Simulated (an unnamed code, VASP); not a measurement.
## GaSb3: VASP beside the unnamed code

```xyz
4
Lattice="0.0000 3.7306 3.7306 3.7306 0.0000 3.7306 3.7306 3.7306 0.0000" Properties=species:S:1:pos:R:3 pbc="T T T"
Sb    3.7306    3.7306    3.7306
Sb    5.5959    5.5959    5.5959
Sb    1.8653    1.8653    1.8653
Ga    0.0000    0.0000    0.0000
```

Alike in both runs: functional PBEsol; k mesh 6 × 6 × 6; occupations fermi-dirac, width 0.05 eV; non-collinear spin, spin-orbit coupling.

```csv
,VASP,unnamed code
version,VASP 6.6.1,unnamed code
potentials or method,"VASP PAW PBE potentials, release 64 (Sb, Ga_d)",unnamed-code PAW
plane-wave cutoff (eV),520,420
valence electrons in the cell,28,58
task,single point,band structure
```

```csv
,VASP,unnamed code,unnamed code less VASP
pressure (GPa),-3.3,-3.3,+0.02
```

VASP's potentials were made for PBE, not for PBEsol. VASP's potentials hold 28 valence electrons a cell and the unnamed code's 58, so a difference there can come from the potentials and not from the codes.

How long it took:

|  | VASP | unnamed code |
| --- | --- | --- |
| wall time | not given | 104 s |
| run on | 1 core | 2 threads |
| processor | Intel Xeon 8259CL | Arm Neoverse V2 |
| launch command | `mpirun -np 1 vasp_ncl > vasp.out` | `dft run input.yaml --threads 2 --pin off --max-ram 5632MiB --backend cpu --events-out ev --progress --plain --runs-dir out` |

Each run was timed once on a host shared with other jobs, which can slow it. A time includes anything else that the run computed. The unnamed code was a development build. These times show the scale of the cost.
